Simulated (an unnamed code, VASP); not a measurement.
La4ZrO in VASP and in the unnamed code

```xyz
6
Lattice="5.9992 0.0000 0.0000 -2.9996 5.1955 0.0000 0.0000 0.0000 4.7259" Properties=species:S:1:pos:R:3 pbc="T T T"
La    2.9996    1.7318    0.0000
La   -1.4794    2.6095    2.3630
La    1.4794    2.6095    2.3630
La    0.0000    5.1719    2.3630
Zr    0.0000    3.4636    0.0000
O     0.0000    0.0000    0.0000
```

Change from the starting cell: species swapped into the EuAlAg4 type (P-6m2, No. 187).

Alike in both runs: task relaxation of cell and atoms; functional PBE; k mesh 3 × 3 × 4; occupations gaussian, width 0.1 eV; no spin polarisation.

|  | VASP | unnamed code |
| --- | --- | --- |
| version | VASP 6.6.1 | unnamed code |
| potentials or method | VASP PAW PBE potentials, release 64 (La, Zr_sv, O), cutoff 600 eV | scalar-relativistic, plane waves, PAW |
| valence electrons in the cell | 62 | 62 |

```tsv
	VASP	unnamed code	unnamed code less VASP
gap on the k mesh at the Fermi level, each at its own relaxed structure (eV)	none	none	-
relaxed volume (Å³/atom)	31.12	31.08	-0.043
relaxed length of the cell vector where the two differ most in proportion (Å)	5.602	5.593	-0.0090
```

A gap of «none» marks a metal or a gap that the smearing closes.

The k mesh is coarse, so the values compare programs but aren't converged. Neither program's run includes spin-orbit coupling. Noted on VASP's run: the volume moved by over 15 %.

Time and hardware:

|  | VASP | unnamed code |
| --- | --- | --- |
| wall time | not given | 156 s |
| run on | 1 core | 1 thread |
| processor | Intel Xeon 6975P-C (Granite Rapids) | Intel Xeon at 2.5 GHz (Skylake/Cascade Lake) |
| launch command | `mpirun -np 1 vasp_std > vasp.out` | `dft run input.yaml --threads 1 --pin off --max-ram 2560MiB --backend cpu --events-out ev --progress --plain --runs-dir out` |

Each run was timed once on a shared host, so it is rough. The unnamed code's time covers its whole relaxation, of 11 steps. The unnamed code was a development build. These times show the scale of the cost.
